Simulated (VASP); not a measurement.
Zr2TiS4:

```
Zr Ti S
1.0
     5.28994    0.00000    0.00000
    -2.64497    4.58123    0.00000
     0.00000    0.00000    6.41436
Zr Ti S
2 1 4
Direct
  0.33333 0.66667 0.00000
  0.66667 0.33333 0.00000
  0.00000 0.00000 0.00000
  0.33333 0.66667 0.50000
  0.66667 0.33333 0.50000
  0.00000 0.00000 0.66924
  0.00000 0.00000 0.33076
```

The cell was generated, and may not be a known phase.

```yaml
Program: VASP 6.6.1
Task: relaxation of cell and atoms
Functional: PBE
Potentials_or_basis: VASP PAW PBE potentials, release 64 (Zr_sv, Ti_sv, S)
Cutoff: 500 eV
k_mesh: 3 × 3 × 2
Occupations: gaussian, width 0.15 eV
Spin: collinear spin
Starting_moments: "[0.0, 0.0, 1.0, 0.0, 0.0, 0.0, 0.0] μB"
```

At the start: pressure -1.6 GPa; volume 22.21 Å³/atom.

How do energy, volume and symmetry change on relaxing?

Over 5 steps the energy falls by 9.4 meV/atom and the volume is 21.93 Å³/atom (-1.2 %); space group P6/mmm (No. 191, to 0.1 Å) before and after; moment 0.00 μB per cell.

The path:
```tsv
step	energy change (eV)	largest force (eV/Å)	pressure (GPa)	volume (Å³)
1	0.0000	0.8435	-1.62	155.45
2	0.0113	1.4123	2.60	150.38
3	-0.0611	0.1244	0.25	152.95
4	-0.0611	0.1467	0.29	152.90
5	-0.0656	0.0480	0.21	153.52
```

Final structure:
```xyz
7
Lattice="5.3103 0.0000 0.0000 -2.6552 4.5989 0.0000 0.0000 0.0000 6.2865" Properties=species:S:1:pos:R:3 pbc="T T T"
Zr    0.0000    3.0659    0.0000
Zr    2.6552    1.5330    0.0000
Ti   -2.6552    4.5989    0.0000
S     0.0000    3.0659    3.1432
S     2.6552    1.5330    3.1432
S    -2.6552    4.5989    4.2215
S    -2.6552    4.5989    2.0650
```

Caveat: the k points lie up to 0.50 Å⁻¹ apart in the final cell; the relaxation stopped at a loose force limit of 0.08 eV/Å, so its end isn't a converged minimum.

Time and hardware: the PBE cell relaxation behind this (7 atoms in its input) took 8.4 min (wall time) on one MPI rank of virtual AMD Turin. Command: `mpirun -np 1 vasp_std > vasp.out`. The host was shared with other jobs, which can slow a run.
